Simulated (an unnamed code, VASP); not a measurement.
## AlNi in VASP and in the unnamed code

The input INCAR:

```
PREC = Accurate
ENCUT = 520
EDIFF = 1E-6
ISMEAR = 0
SIGMA = 0.15
LREAL = False
LASPH = True
NELM = 100
ALGO = Fast
ISIF = 2
LWAVE = False
LCHARG = False
GGA = PE
NBANDS = 14
```

File KPOINTS:

```
Automatic mesh
0
Gamma
  20 20 20
```

Contents of POSCAR:

```
AlNi
1.0
    2.8207564398      0.0000000000      0.0000000000
    0.0000000000      2.8207564398      0.0000000000
    0.0000000000      0.0000000000      2.7484293516
Al Ni
1 1
Direct
    0.0000000000      0.0000000000      0.0000000000
    0.5000000000      0.5000000000      0.5000000000
```

Input for the unnamed code:

```yaml
crystal:
  lattice:
    - [2.8207564398, 0.0, 0.0]
    - [0.0, 2.8207564398, 0.0]
    - [0.0, 0.0, 2.7484293516]
  atoms:
    - { symbol: Al, position: [0.0, 0.0, 0.0] }
    - { symbol: Ni, position: [0.5, 0.5, 0.5] }
basis:
  ecutwfc: 420
kpoints:
  mp_grid: { grid: [20, 20, 20] }
hamiltonian:
  xc: pbe
scf:
  occupations: { method: gaussian, width: 0.15 }
output:
  forces: true
  stress: true
  eigenvalues: true
  write_density: true
  write_potential: true
  elf: true
  volumetric_format: npy
```

Change from the starting cell: strain -0.025 along x and y, -0.050 along z, atoms carried along.

Alike in both runs: task single point; functional PBE; k mesh 20 × 20 × 20; occupations gaussian, width 0.15 eV; no spin polarisation.

```csv
,VASP,unnamed code
version,VASP 6.6.1,unnamed code
potentials or method,"VASP PAW PBE potentials, release 64 (Al, Ni)","scalar-relativistic, plane waves, PAW"
plane-wave cutoff (eV),520,420
valence electrons in the cell,13,21
```

The unnamed code gave:

```
gap on the k mesh at the Fermi level (eV)                     : none
pressure (GPa)                                                : 20.3
traceless stress, the component that is largest in VASP (GPa) : 1.76
```

Task: Which values does VASP return?

Result: gap on the k mesh at the Fermi level (eV): none; pressure (GPa): 20.5; traceless stress, the component that is largest in VASP (GPa): 1.78.

A gap of «none» marks a metal or a gap that the smearing closes. With one functional, cell and mesh, what is left measures potentials, basis and numerics. VASP's potentials hold 13 valence electrons a cell and the unnamed code's 21, so a difference there can come from the potentials and not from the codes.

How long it took:

|  | VASP | unnamed code |
| --- | --- | --- |
| wall time | not given | 5.8 s |
| run on | 1 core | 2 threads |
| processor | Intel Xeon 8259CL | Arm Neoverse V2 |
| launch command | `mpirun -np 1 vasp_std > vasp.out` | `dft run input.yaml --threads 2 --pin off --max-ram 5120MiB --backend cpu --events-out ev --progress --plain --runs-dir out` |

Each run was timed once on a host shared with other jobs, which can slow it. A run may also have computed things that aren't shown. The unnamed code was a development build. These times show the scale of the cost.
